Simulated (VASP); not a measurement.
# NiO (Fm-3m) in VASP: a series of runs

Runs on NiO. Level: PBE+U. Tasks: single point.

Everything below comes from runs of VASP 6.6.1. Logs are shortened: lines on timing, memory, paths and dates and some standing lists are left out, and cuts for length are marked.

### 1 The cell of the first run

Symmetry: Fm-3m, No. 225, cubic system. The conventional cell has a = 4.190 Å, b = 4.190 Å, c = 4.190 Å, α = 90.00°, β = 90.00°, γ = 90.00°. Ni (site symmetry m-3m) has 6 O at 2.10 Å within 2.8 Å. Within 2.8 Å of O (site symmetry m-3m) lie 6 Ni at 2.10 Å.

### 2 Single point, PBE+U, collinear spin, ferromagnetic start

Input file INCAR:

```
PREC = Accurate ; ENCUT = 600
EDIFF = 1E-6 ; ISMEAR = -1
SIGMA = 0.03 ; LREAL = False
LASPH = True ; NELM = 200
ALGO = Normal ; ISIF = 2
LWAVE = False ; LCHARG = False
ISPIN = 2 ; MAGMOM = 2 0
LORBIT = 11 ; NUPDOWN = 2.0
LMAXMIX = 4 ; LDAU = True
LDAUTYPE = 2 ; LDAUL = 2 -1
LDAUU = 6.2 0 ; LDAUJ = 0 0
LDAUPRINT = 1 ; GGA = PE
NBANDS = 19 ; GGA_COMPAT = False
```

Input file KPOINTS:

```
regular mesh
0
Gamma
  8 8 8
```

Input file POSCAR:

```
NiO
1.0
    0.0000000000      2.0950300000      2.0950300000
    2.0950300000      0.0000000000      2.0950300000
    2.0950300000      2.0950300000      0.0000000000
Ni O
1 1
Direct
    0.0000000000      0.0000000000      0.0000000000
    0.5000000000      0.5000000000      0.5000000000
```

Potentials or basis: VASP PAW PBE potentials, release 64 (Ni, O).

On the command line:

```console
$ cat potpaw_PBE.64/Ni/POTCAR potpaw_PBE.64/O/POTCAR > POTCAR
$ mpirun -np 1 vasp_std > vasp.out
```

OUTCAR:

```text
PREC = Accurate
   ENCUT = 600
   EDIFF = 1E-6
   ISMEAR = -1
   LREAL = False
   LASPH = True
   NELM = 200
   ISIF = 2
   ISPIN = 2
   LORBIT = 11
   NUPDOWN = 2.0
   GGA = PE

 ion  position               nearest neighbor table
   1  0.000  0.000  0.000-   2 2.10   2 2.10   2 2.10   2 2.10   2 2.10   2 2.10
   2  0.500  0.500  0.500-   1 2.10   1 2.10   1 2.10   1 2.10   1 2.10   1 2.10

  LATTYP: Found a face centered cubic cell.
 ALAT       =     4.1900600000

  Lattice vectors:

 A1 = (   0.0000000000,   2.0950300000,   2.0950300000)
 A2 = (   2.0950300000,   0.0000000000,   2.0950300000)
 A3 = (   2.0950300000,   2.0950300000,   0.0000000000)

Analysis of symmetry for initial positions (statically):
=====================================================================
 Subroutine PRICEL returns:
 Original cell was already a primitive cell.

 Routine SETGRP: Setting up the symmetry group for a
 face centered cubic supercell.

 Subroutine GETGRP returns: Found 48 space group operations
 (whereof 48 operations were pure point group operations)
 out of a pool of 48 trial point group operations.

The static configuration has the point symmetry O_h .

Analysis of symmetry for dynamics (positions and initial velocities):
=====================================================================
 Subroutine PRICEL returns:
 Original cell was already a primitive cell.

 Routine SETGRP: Setting up the symmetry group for a
 face centered cubic supercell.

 Subroutine GETGRP returns: Found 48 space group operations
 (whereof 48 operations were pure point group operations)
 out of a pool of 48 trial point group operations.

The dynamic configuration has the point symmetry O_h .

Analysis of structural, dynamic, and magnetic symmetry:
=====================================================================
 Subroutine PRICEL returns:
 Original cell was already a primitive cell.

 Routine SETGRP: Setting up the symmetry group for a
 face centered cubic supercell.

 Subroutine GETGRP returns: Found 48 space group operations
 (whereof 48 operations were pure point group operations)
 out of a pool of 48 trial point group operations.

The overall configuration has the point symmetry O_h .

 Subroutine INISYM returns: Found 48 space group operations
 (whereof 48 operations are pure point group operations),
 and found     1 'primitive' translations

----------------------------------------------------------------------------------------

                                     Primitive cell

  volume of cell :      18.3908

  direct lattice vectors                    reciprocal lattice vectors
     0.000000000  2.095030000  2.095030000    -0.238660067  0.238660067  0.238660067
     2.095030000  0.000000000  2.095030000     0.238660067 -0.238660067  0.238660067
     2.095030000  2.095030000  0.000000000     0.238660067  0.238660067 -0.238660067

  length of vectors
     2.962819840  2.962819840  2.962819840     0.413371362  0.413371362  0.413371362

  position of ions in fractional coordinates (direct lattice)
     0.000000000  0.000000000  0.000000000
     0.500000000  0.500000000  0.500000000

  ion indices of the primitive-cell ions
   primitive index   ion index
                 1           1
                 2           2

----------------------------------------------------------------------------------------

 KPOINTS: regular mesh

Automatic generation of k-mesh.
 Grid dimensions read from file:
 generate k-points for:    8    8    8

 Generating k-lattice:

  Cartesian coordinates                     Fractional coordinates (reciprocal lattice)
    -0.029832508  0.029832508  0.029832508     0.125000000  0.000000000  0.000000000
     0.029832508 -0.029832508  0.029832508     0.000000000  0.125000000  0.000000000
     0.029832508  0.029832508 -0.029832508     0.000000000  0.000000000  0.125000000

  Length of vectors
     0.051671420  0.051671420  0.051671420

  Shift w.r.t. Gamma in fractional coordinates (k-lattice)
     0.000000000  0.000000000  0.000000000

 Subroutine IBZKPT returns following result:
 ===========================================

 Found     29 irreducible k-points:

 Following reciprocal coordinates:
            Coordinates               Weight
  0.000000  0.000000  0.000000      1.000000
  0.125000  0.000000  0.000000      8.000000
  0.250000  0.000000  0.000000      8.000000
  0.375000  0.000000  0.000000      8.000000
  0.500000  0.000000  0.000000      4.000000
  0.125000  0.125000  0.000000      6.000000
[... 16 lines left out ...]
  0.500000  0.250000  0.125000     48.000000
 -0.375000  0.250000  0.125000     24.000000
 [... further k-points ...]
   k-points           NKPTS =     29   k-points in BZ     NKDIM =     29   number of bands    NBANDS=     19
   number of dos      NEDOS =    301   number of ions     NIONS =      2
   total plane-waves  NPLWV =  13824
   dimension x,y,z NGX =    24 NGY =   24 NGZ =   24
   dimension x,y,z NGXF=    48 NGYF=   48 NGZF=   48
   ions per type =               1   1
   NGX,Y,Z   is equivalent  to a cutoff of  13.47, 13.47, 13.47 a.u.
   NGXF,Y,Z  is equivalent  to a cutoff of  26.93, 26.93, 26.93 a.u.
 SYSTEM =  unknown system
   PREC   = accura    normal or accurate (medium, high low for compatibility)
   ISTART =      0    job   : 0-new  1-cont  2-samecut
   ICHARG =      2    charge: 1-file 2-atom 10-const
   ISPIN  =      2    spin polarized calculation?
   LNONCOLLINEAR =      F non collinear calculations
   LSORBIT =      F    spin-orbit coupling
   LASPH  =      T    aspherical Exc in radial PAW
   ENCUT  =  600.0 eV  44.10 Ry    6.64 a.u.   5.92  5.92  5.92*2*pi/ulx,y,z
   NELM   =    200;   NELMIN=  2; NELMDL= -5     # of ELM steps
   EDIFF  = 0.1E-05   stopping-criterion for ELM
   LREAL  =      F    real-space projection
[... 7 lines left out ...]
   TEBEG  =    0.0;   TEEND  =   0.0 temperature during run
   PSTRESS=    0.0 pullay stress
   NELECT =      16.0000    total number of electrons
   NUPDOWN=       2.0000    fix difference up-down
   EMIN   =  10.00;   EMAX   =-10.00  energy-range for DOS
   EFERMI =   0.00;   METHOD = LEGACY
   ISMEAR =    -1;   SIGMA  =   0.03  broadening in eV -4-tet -1-fermi 0-gaus
   EFERMI_NEDOS =   21; number of points for ismear=-14 and -15
   IALGO  =     38    algorithm
   IMIX   =      4    mixing-type and parameters
     AMIX     =   0.40;   BMIX     =  1.00
     AMIX_MAG =   1.60;   BMIX_MAG =  1.00
  volume/ion in A,a.u.               =       9.20        62.05
  Fermi-wavevector in a.u.,A,eV,Ry     =   1.562840  2.953340 33.231816  2.442470
  Thomas-Fermi vector in A             =   2.665699
   LORBIT       =     11    0 simple, 1 ext, 2 COOP (PROOUT), +10 PAW based schemes
 LDA+U is selected, type is set to LDAUTYPE =  2
   angular momentum for each species LDAUL =     2   -1
   U (eV)           for each species LDAUU =   6.2  0.0
   J (eV)           for each species LDAUJ =   0.0  0.0
   GGA     = PE    functional components
   LHFCALC =     F    Hartree Fock is set to
   AEXX    =    0.0000 exact exchange contribution
   IVDW    =     0    specifies the selected vdW correction
   LEPSILON=     F    determine dielectric tensor
   LRPA    =     F    only Hartree local field effects (RPA)
 spin polarized calculation
  energy-cutoff  :      600.00
  volume of cell :       18.39
 maximum number of plane-waves:       636
   NGX = 11   NGY = 11   NGZ = 11

atom =   1  type =  1  l = 2

 onsite density matrix

spin component  1

  0.9834 -0.0000 -0.0000 -0.0000  0.0000
 -0.0000  0.9834 -0.0000  0.0000  0.0000
 -0.0000 -0.0000  1.0365 -0.0000 -0.0000
 -0.0000  0.0000 -0.0000  0.9834 -0.0000
  0.0000  0.0000 -0.0000 -0.0000  1.0365

spin component  2

  0.9821 -0.0000  0.0000 -0.0000  0.0000
 -0.0000  0.9821 -0.0000  0.0000  0.0000
  0.0000 -0.0000  0.1373 -0.0000 -0.0000
 -0.0000  0.0000 -0.0000  0.9821 -0.0000
  0.0000  0.0000 -0.0000 -0.0000  0.1373

 occupancies and eigenvectors

  o =  0.1373  v =  0.0000  0.0000  0.0000  0.0000  0.0000  0.0000  0.0000  0.0046 -0.0000 -1.0000      0.0000  0.0000  0.0000  0.0000  0.0000  0.0000  0.0000  0.0000  0.0000  0.0000
  o =  0.1373  v =  0.0000  0.0000  0.0000  0.0000  0.0000  0.0000  0.0000  1.0000 -0.0000  0.0046      0.0000  0.0000  0.0000  0.0000  0.0000  0.0000  0.0000  0.0000  0.0000  0.0000
  o =  0.9821  v =  0.0000  0.0000  0.0000  0.0000  0.0000  0.0000  0.1471 -0.0000 -0.9891  0.0000      0.0000  0.0000  0.0000  0.0000  0.0000  0.0000  0.0000  0.0000  0.0000  0.0000
  o =  0.9821  v =  0.0000  0.0000  0.0000  0.0000  0.0000  0.0000 -0.9891 -0.0000 -0.1471 -0.0000      0.0000  0.0000  0.0000  0.0000  0.0000  0.0000  0.0000  0.0000  0.0000  0.0000
  o =  0.9821  v =  0.0000  0.0000  0.0000  0.0000  0.0000  1.0000  0.0000  0.0000  0.0000  0.0000      0.0000  0.0000  0.0000  0.0000  0.0000  0.0000  0.0000  0.0000  0.0000  0.0000
  o =  0.9834  v =  1.0000  0.0000  0.0000  0.0000  0.0000  0.0000  0.0000  0.0000  0.0000  0.0000      0.0000  0.0000  0.0000  0.0000  0.0000  0.0000  0.0000  0.0000  0.0000  0.0000
  o =  0.9834  v =  0.0000  0.9964  0.0000  0.0842 -0.0000  0.0000  0.0000  0.0000  0.0000  0.0000      0.0000  0.0000  0.0000  0.0000  0.0000  0.0000  0.0000  0.0000  0.0000  0.0000
  o =  0.9834  v =  0.0000  0.0842  0.0000 -0.9964  0.0000  0.0000  0.0000  0.0000  0.0000  0.0000      0.0000  0.0000  0.0000  0.0000  0.0000  0.0000  0.0000  0.0000  0.0000  0.0000
  o =  1.0365  v =  0.0000  0.0000 -1.0000 -0.0000 -0.0030  0.0000  0.0000  0.0000  0.0000  0.0000      0.0000  0.0000  0.0000  0.0000  0.0000  0.0000  0.0000  0.0000  0.0000  0.0000
  o =  1.0365  v =  0.0000 -0.0000  0.0030 -0.0000 -1.0000  0.0000  0.0000  0.0000  0.0000  0.0000      0.0000  0.0000  0.0000  0.0000  0.0000  0.0000  0.0000  0.0000  0.0000  0.0000

 number of electron      16.0000008 magnetization       2.0000001

 Free energy of the ion-electron system (eV)
  ---------------------------------------------------
  ext. energy  EPLUGINS =         0.00000000
  ---------------------------------------------------
  free energy    TOTEN  =       -10.16753123 eV

  energy without entropy =      -10.16753123  energy(sigma->0) =      -10.16753123

 E-fermi :   6.3687     XC(G=0): -12.5892

 val. band max:        6.6730863488   @ k =   0.5000   0.0000   0.0000
 cond. band min:       9.2130444244   @ k =   0.0000   0.0000   0.0000
 fundamental gap:      2.5399580756
 Fermi energy:         7.3796744860

 spin component 1

 k-point     1 :       0.0000    0.0000    0.0000
  band No.  band energies     occupation
      1     -12.1105      1.00000
      2       0.5560      1.00000
      3       0.5561      1.00000
      4       1.6721      1.00000
      5       1.6722      1.00000
      6       1.6722      1.00000
[... 11 lines left out ...]
     18      30.1136      0.00000
     19      30.1136      0.00000
[... 485 lines left out ...]
 k-point    24 :      -0.3750    0.2500    0.1250
  band No.  band energies     occupation
      1     -10.7250      1.00000
      2      -0.5082      1.00000
      3      -0.1323      1.00000
      4      -0.1231      1.00000
      5       1.9314      1.00000
      6       2.2637      1.00000
[... 11 lines left out ...]
     18      36.7799      0.00000
     19      37.5838      0.00000

 [... further k-points ...]

 spin component 2

 k-point     1 :       0.0000    0.0000    0.0000
  band No.  band energies     occupation
      1     -11.8065      1.00000
      2       2.6648      1.00000
      3       2.6653      1.00000
      4       2.6655      1.00000
      5       5.6330      1.00000
      6       5.6330      1.00000
[... 11 lines left out ...]
     18      35.8809      0.00000
     19      35.8811      0.00000
[... 485 lines left out ...]
 k-point    24 :      -0.3750    0.2500    0.1250
  band No.  band energies     occupation
      1     -10.2283      1.00000
      2       0.2614      1.00000
      3       2.0547      1.00000
      4       3.0001      1.00000
      5       4.1552      1.00000
      6       4.4380      1.00000
[... 11 lines left out ...]
     18      38.8404      0.00000
     19      39.9283      0.00000

 [... further k-points ...]

------------------------ aborting loop because EDIFF is reached ----------------------------------------

  FORCE on cell =-STRESS in cart. coord.  units (eV):
  Direction    XX          YY          ZZ          XY          YZ          ZX
  --------------------------------------------------------------------------------------
  -------------------------------------------------------------------------------------
  Total        0.0733606      0.0733606      0.0733606     -0.0000000      0.0000000     -0.0000000
  in kB        6.3910588      6.3910588      6.3910588     -0.0000000      0.0000000     -0.0000000
  external PRESSURE =       6.3910588 kB  Pullay stress =       0.0000000 kB

 VOLUME and BASIS-vectors are now :
 -----------------------------------------------------------------------------
  energy-cutoff  :      600.00
  volume of cell :       18.39
      direct lattice vectors                 reciprocal lattice vectors
     0.000000000  2.095030000  2.095030000    -0.238660067  0.238660067  0.238660067
     2.095030000  0.000000000  2.095030000     0.238660067 -0.238660067  0.238660067
     2.095030000  2.095030000  0.000000000     0.238660067  0.238660067 -0.238660067

 POSITION                                       TOTAL-FORCE (eV/Angst)
 -----------------------------------------------------------------------------------
      0.00000      0.00000      0.00000        -0.000000     -0.000000     -0.000000
      2.09503      2.09503      2.09503         0.000000      0.000000      0.000000
 -----------------------------------------------------------------------------------
    total drift:                                0.000000     -0.000000     -0.000000

  FREE ENERGIE OF THE ION-ELECTRON SYSTEM (eV)
  ---------------------------------------------------
  free  energy   TOTEN  =       -10.1675312298 eV

  energy  without entropy=      -10.1675312298  energy(sigma->0) =      -10.16753123

 total charge

# of ion       s       p       d       tot
------------------------------------------
    1        0.341   0.419   8.217   8.977
    2        1.544   3.481   0.000   5.025
--------------------------------------------------
tot          1.885   3.899   8.217  14.001

 magnetization (x)

# of ion       s       p       d       tot
------------------------------------------
    1        0.012   0.013   1.800   1.824
    2        0.017   0.152   0.000   0.170
--------------------------------------------------
tot          0.029   0.166   1.800   1.994
```

It took 19 s on 1 thread of Intel Xeon 8481C, shared host; peak memory 0.16 GiB.

Results:

```
Free energy                                           : -10.1675 eV
Pressure                                              : 0.6 GPa
Net moment                                            : 2.00 μB per cell
Site moments                                          : Ni +1.82; O +0.17 μB
Valence electrons inside the program's atomic spheres : Ni 8.98; O 5.03
```

Eigenvalues of the final occupation matrices:
| site | spin | trace | eigenvalues |
| --- | --- | --- | --- |
| site 1 d | 1 | 5.02 | 0.98 0.98 0.98 1.04 1.04 |
| site 1 d | 2 | 3.22 | 0.14 0.14 0.98 0.98 0.98 |

Caveat: the total moment is fixed, so each spin has its own Fermi level and the state may be an excited one; a cell with one magnetic atom can't hold antiferromagnetic order, which such compounds often take.

(Part 1 of 2 ends here.)
